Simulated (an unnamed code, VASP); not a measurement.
## Two plane-wave programs on SrCl2

```
Sr Cl
1.0
     4.40725    0.00000    0.00000
    -2.20362    3.81679    0.00000
     0.00000    0.00000    5.59607
Sr Cl
1 2
Direct
  0.00000 0.00000 0.00000
  0.33333 0.66667 0.24870
  0.66667 0.33333 0.75130
```

Alike in both runs: task single point; functional PBE; k mesh 8 × 8 × 1; no spin polarisation.

|  | VASP | unnamed code |
| --- | --- | --- |
| version | VASP 6.6.1 | unnamed code |
| potentials or method | VASP PAW PBE potentials, release 64 (Sr_sv, Cl) | plane waves |
| plane-wave cutoff (eV) | 500 | 420 |
| occupations | gaussian, width 0.01 eV | fixed |
| valence electrons in the cell | 24 | 24 |

```tsv
	VASP	unnamed code	unnamed code less VASP
gap on the k mesh at the Fermi level (eV)	5.16	5.16	+0.004
pressure (GPa)	1.1	1.0	-0.08
traceless stress, the component that is largest in VASP (GPa)	0.95	0.98	+0.030
rms of the force components (eV/Å)	0.012	0.002	-0.0106
```

Atom by atom the forces differ by 0.011 eV/Å (rms over components).

The k mesh is coarse, so the values compare programs but aren't converged.

Time and hardware:

|  | VASP | unnamed code |
| --- | --- | --- |
| wall time | not given | 0.86 s |
| run on | 1 core | 4 threads |
| processor | Intel Xeon 8259CL | Arm Neoverse N1 |
| launch command | `mpirun -np 1 vasp_std > vasp.out` | `dft run input.yaml --threads 4 --pin off --max-ram 3686MiB --backend cpu --events-out ev --progress --plain --runs-dir out` |

Each time is that of a single run on a host shared with other jobs, which can slow it. A time includes anything else that the run computed. The unnamed code was a development build.
